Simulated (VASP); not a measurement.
# KF in VASP: single point with PBEsol

Aim: the single point of KF with PBEsol.

All numbers are computed with VASP 6.6.1; they aren't measurements. Logs are shortened: lines on timing, memory, paths and dates and some standing lists are left out, and cuts for length are marked.

### 1 The cell of the first run

The cell holds a slab with vacuum, 24 atoms: a = 15.014 Å, b = 3.754 Å, c = 19.963 Å, α = 90.00°, β = 90.00°, γ = 90.00°.

### 2 Single point, PBEsol

INCAR

```
SYSTEM = KF
ALGO = Normal
DIPOL = 0.5 0.5 0.207
EDIFF = 1E-7
ENCUT = 520
GGA = PS
IDIPOL = 3
ISIF = 2
ISMEAR = 0
KPAR = 4
LASPH = .True.
LCHARG = .False.
LDIPOL = .True.
LREAL = Auto
LWAVE = .False.
NBANDS = 114
NELM = 60
PREC = Accurate
SIGMA = 0.05
```

KPOINTS

```
k-points
0
Gamma
  2 6 1
  0 0 0
```

POSCAR

```
KF
1.0
   15.0144863124      0.0000000000      0.0000000000
    0.0000000000      3.7536215781      0.0000000000
    0.0000000000      0.0000000000     19.9626338157
K F
12 12
Direct
    0.0000000000      0.0000000000      0.0751403855
    0.1250000000      0.5000000000      0.2067962612
    0.2500000000      1.0000000000      0.0751403855
    0.3750000000      0.5000000000      0.2067962612
    0.5000000000      1.0000000000      0.0751403855
    0.6250000000      0.5000000000      0.2067962612
    0.7500000000      0.0000000000      0.0751403855
    0.8750000000      0.5000000000      0.2067962612
    0.0000000000      0.0000000000      0.3390337476
    0.2500000000      1.0000000000      0.3390337476
    0.5000000000      1.0000000000      0.3390337476
    0.7500000000      0.0000000000      0.3390337476
    0.0000000000      0.0000000000      0.2071052533
    0.1250000000      0.5000000000      0.0751403855
    0.2500000000      1.0000000000      0.2071052533
    0.3750000000      0.5000000000      0.0751403855
    0.5000000000      1.0000000000      0.2071052533
    0.6250000000      0.5000000000      0.0751403855
    0.7500000000      0.0000000000      0.2071052533
    0.8750000000      0.5000000000      0.0751403855
    0.1250000000      0.5000000000      0.3379483079
    0.3750000000      0.5000000000      0.3379483079
    0.6250000000      0.5000000000      0.3379483079
    0.8750000000      0.5000000000      0.3379483079
```

Potentials or basis: VASP PAW PBE potentials, release 64 (K_sv, F).

Command:

```
$ cat potpaw_PBE.64/K_sv/POTCAR potpaw_PBE.64/F/POTCAR > POTCAR
$ mpirun -np 4 vasp_std > vasp.out
```

OUTCAR:

```text
SYSTEM = KF
   EDIFF = 1E-7
   ENCUT = 520
   GGA = PS
   ISIF = 2
   ISMEAR = 0
   LASPH = .True.
   LREAL = Auto
   NELM = 60
   PREC = Accurate

 ion  position               nearest neighbor table
   1  0.000  0.000  0.075-  13 2.63  14 2.65  20 2.65  14 2.65  20 2.65   2 3.74   8 3.74   8 3.74
                             2 3.74   3 3.75   7 3.75
   2  0.125  0.500  0.207-  21 2.62  14 2.63  15 2.65  13 2.65  13 2.65  15 2.65   1 3.74   3 3.74
                             1 3.74   3 3.74   9 3.74  10 3.74   9 3.74  10 3.74   4 3.75   8 3.75
   3  0.250  0.000  0.075-  15 2.63  14 2.65  16 2.65  14 2.65  16 2.65   2 3.74   4 3.74   4 3.74
                             2 3.74   5 3.75   1 3.75
   4  0.375  0.500  0.207-  22 2.62  16 2.63  17 2.65  15 2.65  15 2.65  17 2.65   3 3.74   5 3.74
                             3 3.74   5 3.74  10 3.74  11 3.74  10 3.74  11 3.74   2 3.75   6 3.75
   5  0.500  0.000  0.075-  17 2.63  16 2.65  18 2.65  16 2.65  18 2.65   4 3.74   6 3.74   6 3.74
                             4 3.74   7 3.75   3 3.75
   6  0.625  0.500  0.207-  23 2.62  18 2.63  19 2.65  17 2.65  17 2.65  19 2.65   5 3.74   7 3.74
                             5 3.74   7 3.74  11 3.74  12 3.74  11 3.74  12 3.74   4 3.75   8 3.75
   7  0.750  0.000  0.075-  19 2.63  18 2.65  20 2.65  18 2.65  20 2.65   6 3.74   8 3.74   8 3.74
                             6 3.74   5 3.75   1 3.75
   8  0.875  0.500  0.207-  24 2.62  20 2.63  13 2.65  19 2.65  13 2.65  19 2.65   1 3.74   7 3.74
                             1 3.74   7 3.74   9 3.74  12 3.74   9 3.74  12 3.74   6 3.75   2 3.75
   9  0.000  0.000  0.339-  13 2.63  21 2.65  24 2.65  21 2.65  24 2.65   2 3.74   8 3.74   8 3.74
[... 5 lines left out ...]
  12  0.750  0.000  0.339-  19 2.63  23 2.65  24 2.65  23 2.65  24 2.65   6 3.74   8 3.74   8 3.74
                             6 3.74  11 3.75   9 3.75
  13  0.000  0.000  0.207-   9 2.63   1 2.63   8 2.65   2 2.65   2 2.65   8 2.65
  14  0.125  0.500  0.075-   2 2.63   1 2.65   3 2.65   1 2.65   3 2.65
  15  0.250  0.000  0.207-  10 2.63   3 2.63   4 2.65   2 2.65   2 2.65   4 2.65
  16  0.375  0.500  0.075-   4 2.63   3 2.65   5 2.65   3 2.65   5 2.65
  17  0.500  0.000  0.207-  11 2.63   5 2.63   6 2.65   4 2.65   4 2.65   6 2.65
  18  0.625  0.500  0.075-   6 2.63   5 2.65   7 2.65   5 2.65   7 2.65
  19  0.750  0.000  0.207-  12 2.63   7 2.63   8 2.65   6 2.65   6 2.65   8 2.65
  20  0.875  0.500  0.075-   8 2.63   7 2.65   1 2.65   1 2.65   7 2.65
  21  0.125  0.500  0.338-   2 2.62   9 2.65  10 2.65   9 2.65  10 2.65
  22  0.375  0.500  0.338-   4 2.62  10 2.65  11 2.65  10 2.65  11 2.65
  23  0.625  0.500  0.338-   6 2.62  11 2.65  12 2.65  11 2.65  12 2.65
  24  0.875  0.500  0.338-   8 2.62   9 2.65  12 2.65   9 2.65  12 2.65

  LATTYP: Found a simple orthorhombic cell.
 ALAT       =     3.7536215781
 B/A-ratio  =     4.0000000000
 C/A-ratio  =     5.3182329120

  Lattice vectors:

 A1 = (   0.0000000000,  -3.7536215781,   0.0000000000)
 A2 = (  15.0144863124,   0.0000000000,   0.0000000000)
 A3 = (   0.0000000000,   0.0000000000,  19.9626338157)

Analysis of symmetry for initial positions (statically):
=====================================================================
 Subroutine PRICEL returns following result:

  LATTYP: Found a simple tetragonal cell.
 ALAT       =     3.7536215781
 C/A-ratio  =     5.3182329120

  Lattice vectors:

 A1 = (   3.7536215781,   0.0000000000,   0.0000000000)
 A2 = (   0.0000000000,   3.7536215781,   0.0000000000)
 A3 = (   0.0000000000,   0.0000000000,  19.9626338157)

   4 primitive cells build up your supercell.

 Routine SETGRP: Setting up the symmetry group for a
 simple orthorhombic supercell.

 Subroutine GETGRP returns: Found  4 space group operations
 (whereof  4 operations were pure point group operations)
 out of a pool of  8 trial point group operations.

The static configuration has the point symmetry C_2v.

Analysis of symmetry for dynamics (positions and initial velocities):
=====================================================================
 Subroutine PRICEL returns following result:

  LATTYP: Found a simple tetragonal cell.
 ALAT       =     3.7536215781
 C/A-ratio  =     5.3182329120

  Lattice vectors:

 A1 = (   3.7536215781,   0.0000000000,   0.0000000000)
 A2 = (   0.0000000000,   3.7536215781,   0.0000000000)
 A3 = (   0.0000000000,   0.0000000000,  19.9626338157)

   4 primitive cells build up your supercell.

 Routine SETGRP: Setting up the symmetry group for a
 simple orthorhombic supercell.

 Subroutine GETGRP returns: Found  4 space group operations
 (whereof  4 operations were pure point group operations)
 out of a pool of  8 trial point group operations.

[... 50 lines left out ...]
     0.000000000  0.000000000  0.050093590     0.000000000  0.000000000  1.000000000

  Length of vectors
     0.033301173  0.044401563  0.050093590

  Shift w.r.t. Gamma in fractional coordinates (k-lattice)
     0.000000000  0.000000000  0.000000000

 Subroutine IBZKPT returns following result:
 ===========================================

 Found      8 irreducible k-points:

 Following reciprocal coordinates:
            Coordinates               Weight
  0.000000  0.000000  0.000000      1.000000
  0.500000  0.000000  0.000000      1.000000
  0.000000  0.166667  0.000000      2.000000
  0.500000  0.166667  0.000000      2.000000
  0.000000  0.333333  0.000000      2.000000
  0.500000  0.333333  0.000000      2.000000
  0.000000  0.500000  0.000000      1.000000
  0.500000  0.500000  0.000000      1.000000
   k-points           NKPTS =      8   k-points in BZ     NKDIM =      8   number of bands    NBANDS=    114
   number of dos      NEDOS =    301   number of ions     NIONS =     24
   total plane-waves  NPLWV = 470400
   dimension x,y,z NGX =   112 NGY =   28 NGZ =  150
   dimension x,y,z NGXF=   224 NGYF=   56 NGZF=  300
   ions per type =              12  12
   NGX,Y,Z   is equivalent  to a cutoff of  12.40, 12.40, 12.49 a.u.
   NGXF,Y,Z  is equivalent  to a cutoff of  24.80, 24.80, 24.98 a.u.
 SYSTEM =  KF
   PREC   = accura    normal or accurate (medium, high low for compatibility)
   ISTART =      0    job   : 0-new  1-cont  2-samecut
   ICHARG =      2    charge: 1-file 2-atom 10-const
   ISPIN  =      1    spin polarized calculation?
   LNONCOLLINEAR =      F non collinear calculations
   LSORBIT =      F    spin-orbit coupling
   LASPH  =      T    aspherical Exc in radial PAW
   ENCUT  =  520.0 eV  38.22 Ry    6.18 a.u.  27.92  6.98 37.12*2*pi/ulx,y,z
   NELM   =     60;   NELMIN=  2; NELMDL= -5     # of ELM steps
   EDIFF  = 0.1E-06   stopping-criterion for ELM
   LREAL  =      T    real-space projection
   EDIFFG = 0.1E-05   stopping-criterion for IOM
   NSW    =      0    number of steps for IOM
   IBRION =     -1    ionic relax: 0-MD 1-quasi-New 2-CG
   NFREE  =      0    steps in history (QN), initial steepest desc. (CG)
   ISIF   =      2    stress and relaxation
   ISYM   =      2    0-nonsym 1-usesym 2-fastsym
   POTIM  = 0.5000    time-step for ionic-motion
   TEBEG  =    0.0;   TEEND  =   0.0 temperature during run
   PSTRESS=    0.0 pullay stress
   NELECT =     192.0000    total number of electrons
   NUPDOWN=      -1.0000    fix difference up-down
   EMIN   =  10.00;   EMAX   =-10.00  energy-range for DOS
   EFERMI =   0.00;   METHOD = LEGACY
   ISMEAR =     0;   SIGMA  =   0.05  broadening in eV -4-tet -1-fermi 0-gaus
   EFERMI_NEDOS =   21; number of points for ismear=-14 and -15
   IALGO  =     38    algorithm
   IMIX   =      4    mixing-type and parameters
     AMIX     =   0.40;   BMIX     =  1.00
     AMIX_MAG =   1.60;   BMIX_MAG =  1.00
  volume/ion in A,a.u.               =      46.88       316.35
  Fermi-wavevector in a.u.,A,eV,Ry     =   0.908062  1.715989 11.219053  0.824577
  Thomas-Fermi vector in A             =   2.031944
   LORBIT       =      0    0 simple, 1 ext, 2 COOP (PROOUT), +10 PAW based schemes
   GGA     = PS    functional components
   LHFCALC =     F    Hartree Fock is set to
   AEXX    =    0.0000 exact exchange contribution
   IVDW    =     0    specifies the selected vdW correction
   LEPSILON=     F    determine dielectric tensor
   LRPA    =     F    only Hartree local field effects (RPA)
 non-spin polarized calculation
 Gauss-broadening in eV      SIGMA  =   0.05
  energy-cutoff  :      520.00
  volume of cell :     1125.07
 maximum number of plane-waves:     30454
 NGX is ok and might be reduce to   112

 number of electron     191.9999880 magnetization

 dipolmoment           0.000000      0.000000     -0.033672 electrons x Angstroem

 Free energy of the ion-electron system (eV)
  ---------------------------------------------------
  ext. energy  EPLUGINS =         0.00000000
  ---------------------------------------------------
  free energy    TOTEN  =      -100.88018191 eV

  energy without entropy =     -100.88018191  energy(sigma->0) =     -100.88018191

 E-fermi :  -4.5012     XC(G=0):  -3.8967

 val. band max:       -4.7211690294   @ k =   0.0000   0.0000   0.0000
 cond. band min:       0.6132605804   @ k =   0.0000   0.0000   0.0000
 fundamental gap:      5.3344296098
 Fermi energy:        -4.5011831769

 k-point     1 :       0.0000    0.0000    0.0000
  band No.  band energies     occupation
      1     -31.0503      2.00000
      2     -31.0301      2.00000
      3     -31.0301      2.00000
      4     -31.0146      2.00000
      5     -31.0099      2.00000
      6     -30.9947      2.00000
[... 877 lines left out ...]
    107       3.6853      0.00000
    108       3.6853      0.00000
 [bands above 108 left out]

------------------------ aborting loop because EDIFF is reached ----------------------------------------

 vacuum level on the upper side and lower side of the slab       (xc-potential included)        -0.058         0.048

  FORCE on cell =-STRESS in cart. coord.  units (eV):
  Direction    XX          YY          ZZ          XY          YZ          ZX
  --------------------------------------------------------------------------------------
  -------------------------------------------------------------------------------------
  Total       -3.8188630     -3.8197667     -0.1110318      0.0000000      0.0000000      0.0000000
  in kB       -5.4383337     -5.4396207     -0.1581172      0.0000000      0.0000000      0.0000000
  external PRESSURE =      -3.6786906 kB  Pullay stress =       0.0000000 kB

 VOLUME and BASIS-vectors are now :
 -----------------------------------------------------------------------------
  energy-cutoff  :      520.00
  volume of cell :     1125.07
      direct lattice vectors                 reciprocal lattice vectors
    15.014486312  0.000000000  0.000000000     0.066602345  0.000000000  0.000000000
     0.000000000  3.753621578  0.000000000     0.000000000  0.266409381  0.000000000
     0.000000000  0.000000000 19.962633816     0.000000000  0.000000000  0.050093590

 POSITION                                       TOTAL-FORCE (eV/Angst)
 -----------------------------------------------------------------------------------
      0.00000      0.00000      1.50000        -0.000000      0.000000     -0.048936
      1.87681      1.87681      4.12820        -0.000000      0.000000      0.000535
      3.75362      0.00000      1.50000         0.000000      0.000000     -0.048936
      5.63043      1.87681      4.12820         0.000000     -0.000000      0.000535
      7.50724      0.00000      1.50000         0.000000      0.000000     -0.048936
      9.38405      1.87681      4.12820         0.000000      0.000000      0.000535
[... 16 lines left out ...]
      9.38405      1.87681      6.74634        -0.000000      0.000000      0.013738
     13.13768      1.87681      6.74634        -0.000000      0.000000      0.013738
 -----------------------------------------------------------------------------------
    total drift:                                0.000000     -0.000000      0.012843

  FREE ENERGIE OF THE ION-ELECTRON SYSTEM (eV)
  ---------------------------------------------------
  free  energy   TOTEN  =      -100.8801819110 eV

  energy  without entropy=     -100.8801819110  energy(sigma->0) =     -100.88018191

 vacuum level on the upper side and lower side of the slab         1.297         1.372
```

Run time: 6.1 min. Hardware: 4 MPI ranks of Intel Xeon Platinum 8559C (Emerald Rapids), shared host; peak memory 1.2 GiB.

What came out:

* Free energy: -100.8802 eV
* Largest force: 0.049 eV/Å
* Band gap on the k mesh: 5.33 eV

Forces in eV/Å, atoms in the order of the input:
```
K    0.000  0.000 -0.049
K    0.000  0.000  0.001
K    0.000  0.000 -0.049
K    0.000  0.000  0.001
K    0.000  0.000 -0.049
K    0.000  0.000  0.001
K    0.000  0.000 -0.049
K    0.000  0.000  0.001
K    0.000  0.000  0.000
K    0.000  0.000  0.000
K    0.000  0.000  0.000
K    0.000  0.000  0.000
F    0.000  0.000  0.005
F    0.000  0.000  0.030
F    0.000  0.000  0.005
F    0.000  0.000  0.030
F    0.000  0.000  0.005
F    0.000  0.000  0.030
F    0.000  0.000  0.005
F    0.000  0.000  0.030
F    0.000  0.000  0.014
F    0.000  0.000  0.014
F    0.000  0.000  0.014
F    0.000  0.000  0.014
```

Caveat: the PAW data sets were made with another functional, which shifts forces and pressure a little.
